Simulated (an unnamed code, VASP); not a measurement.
**WF3: VASP beside the unnamed code**

```
W F
1.0
     0.00000    3.20292    3.20292
     3.20292    0.00000    3.20292
     3.20292    3.20292    0.00000
W F
1 3
Direct
  0.00000 0.00000 0.00000
  0.50000 0.50000 0.50000
  0.75000 0.75000 0.75000
  0.25000 0.25000 0.25000
```

Change from the starting cell: species swapped into the PrMg3 type (Fm-3m, No. 225).

Alike in both runs: task relaxation of cell and atoms; functional PBE; k mesh 6 × 6 × 6; occupations gaussian, width 0.1 eV; collinear spin.

|  | VASP | unnamed code |
| --- | --- | --- |
| version | VASP 6.6.1 | unnamed code |
| potentials or method | VASP PAW PBE potentials, release 64 (W_sv, F), cutoff 600 eV | scalar-relativistic, plane waves, PAW |
| valence electrons in the cell | 35 | 35 |

The unnamed code gave:

| Item | Value |
| --- | --- |
| gap on the k mesh at the Fermi level, each at its own relaxed structure (eV) | none |
| net moment per atom (μB) | 0.75 |
| size of the moment on the site where the two differ most (μB) | 1.97 |
| relaxed volume (Å³/atom) | 10.28 |
| relaxed cell length with the largest relative difference (Å) | 3.875 |

Task: Which values does VASP return?

Result: gap on the k mesh at the Fermi level, each at its own relaxed structure (eV): none; net moment per atom (μB): 0.75; size of the moment on the site where the two differ most (μB): 2.53; relaxed volume (Å³/atom): 10.34; relaxed cell length with the largest relative difference (Å): 3.882.

Site moments also hang on the region over which each program counts them. A gap of «none» marks a metal or a gap that the smearing closes. The unnamed code's warnings: no starting moments.

Spin-orbit coupling is off throughout. Noted on VASP's run: the volume moved by over 15 %.

Time and hardware:

- unnamed code: 77 s of wall time on 1 thread of an Intel Xeon at 2.5 GHz (Skylake/Cascade Lake), started by `dft run input.yaml --threads 1 --pin off --max-ram 2560MiB --backend cpu --events-out ev --progress --plain --runs-dir out`.

Each time is that of a single run on a shared host, so it is rough. The unnamed code's time covers its whole relaxation, of 8 steps. The unnamed code was a development build.
